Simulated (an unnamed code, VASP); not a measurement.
# SiH4CSO in VASP and in the unnamed code

```xyz
24
Lattice="8.8044 0.0000 0.0000 0.0000 8.8044 0.0000 0.0000 0.0000 8.8044" Properties=species:S:1:pos:R:3 pbc="T T T"
O     3.5329    5.2046   -1.1485
O     6.2701    2.9667    2.6815
O     8.1721    3.6405    0.1783
C     3.3129    4.8492   -0.0672
C     6.0012    2.0912    1.9746
C     8.1804    4.7981    0.1872
S     3.0236    4.3738    1.3876
S     5.6343    0.9116    1.0255
S     8.1945    6.3553    0.1930
Si    6.6062    8.1629    5.5884
Si    2.8110    0.9558    4.4660
Si    1.1400    4.8993    5.1687
H     6.1200    9.3185    4.7926
H     6.7481    6.9835    4.7003
H     7.9156    8.5036    6.1957
H     5.6221    7.8715    6.6583
H     3.1770   -0.3482    3.8618
H     3.0720    0.9154    5.9271
H     3.6280    2.0293    3.8474
H     1.3709    1.2404    4.2287
H     0.8945    3.9717    6.2994
H     2.5030    4.6632    4.6356
H     0.1438    4.6499    4.1007
H     1.0274    6.2985    5.6428
```

Alike in both runs: functional r2SCAN; dispersion D3(BJ); k mesh 1 × 1 × 1; occupations fermi-dirac, width 0.05 eV; no spin polarisation.

The unnamed code relaxed the structure, and its values are those at the end. VASP's run is a single point on that final structure, the one shown.

|  | VASP | unnamed code |
| --- | --- | --- |
| version | VASP 6.6.1 | unnamed code |
| potentials or method | VASP PAW PBE potentials, release 64 (O_h, C_h, S, Si, H_h) | scalar-relativistic, plane waves, PAW |
| plane-wave cutoff (eV) | 1100 | 500 |
| valence electrons in the cell | 72 | 72 |

|  | VASP | unnamed code | unnamed code less VASP |
| --- | --- | --- | --- |
| rms of the force components (eV/Å) | 0.080 | 0.023 | -0.0574 |

VASP's potentials were made for PBE, not for r2SCAN. The unnamed code's warnings: dispersion damping borrowed.

Cost of the runs:

|  | VASP | unnamed code |
| --- | --- | --- |
| wall time | not given | 186 s |
| run on | 1 core | 1 thread |
| processor | Intel Xeon 6975P-C (Granite Rapids) | Intel Xeon 6975P-C (Granite Rapids) |
| launch command | `mpirun -np 1 vasp_gam > vasp.out` | `dft run input.yaml --threads 1 --pin off --max-ram 3072MiB --backend cpu --events-out ev --progress --plain --runs-dir out` |

Each run was timed once on a shared host, so it is rough. The unnamed code's time covers its whole relaxation, of 12 steps. The unnamed code was a development build. These times show the scale of the cost.
